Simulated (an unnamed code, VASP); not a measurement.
Two plane-wave programs on PbSe

```
CELL_PARAMETERS angstrom
4.29483 0.00058 0.00694
0.00147 7.34360 0.00446
0.01120 0.00726 8.13763
ATOMIC_POSITIONS crystal
Pb 0.49937 0.16433 0.72125
Pb 0.99922 0.66397 0.72168
Pb 0.99936 0.33556 0.22217
Pb 0.49912 0.83537 0.22142
Se 0.00093 0.00122 0.02842
Se 0.50020 0.50136 0.02836
Se 0.00116 0.99922 0.52816
Se 0.50063 0.49897 0.52855
```

Change from the starting cell: cell x2, atoms moved at random (sigma 0.15 Å) and cell strained at random (1.5 %), then relaxed without symmetry.

Alike in both runs: functional PBE; k mesh 4 × 2 × 2; occupations gaussian, width 0.1 eV; no spin polarisation.

The unnamed code relaxed the structure, and its values are those at the end. VASP's run is a single point on that final structure, the one shown.

|  | VASP | unnamed code |
| --- | --- | --- |
| version | VASP 6.6.1 | unnamed code |
| potentials or method | VASP PAW PBE potentials, release 64 (Pb_d, Se) | scalar-relativistic, plane waves, PAW |
| plane-wave cutoff (eV) | 520 | 420 |
| valence electrons in the cell | 80 | 120 |

|  | VASP | unnamed code | unnamed code less VASP |
| --- | --- | --- | --- |
| gap on the k mesh at the Fermi level (eV) | 0.86 | 0.86 | 0.000 |
| least direct gap on the mesh (eV) | 0.92 | 0.91 | -0.009 |
| pressure (GPa) | 0.0 | 0.0 | +0.01 |
| rms of the force components (eV/Å) | 0.010 | 0.008 | -0.0019 |

VASP's potentials hold 80 valence electrons a cell and the unnamed code's 120, so a difference there can come from the potentials and not from the codes.

The k mesh is coarse, so the values compare programs but aren't converged. Spin-orbit coupling is off throughout.

Cost of the runs:

|  | unnamed code | VASP |
| --- | --- | --- |
| wall time | 181 s | not given |
| run on | 1 thread | 1 core |
| processor | Arm Neoverse V1 | Intel Xeon 6975P-C (Granite Rapids) |
| launch command | `dft run input.yaml --threads 1 --pin off --max-ram 2048MiB --backend cpu --events-out ev --progress --plain --runs-dir out` | `mpirun -np 1 vasp_std > vasp.out` |

Each run was timed once on a shared host, so it is rough. The unnamed code's time covers its whole relaxation, of 9 steps. The unnamed code was a development build.
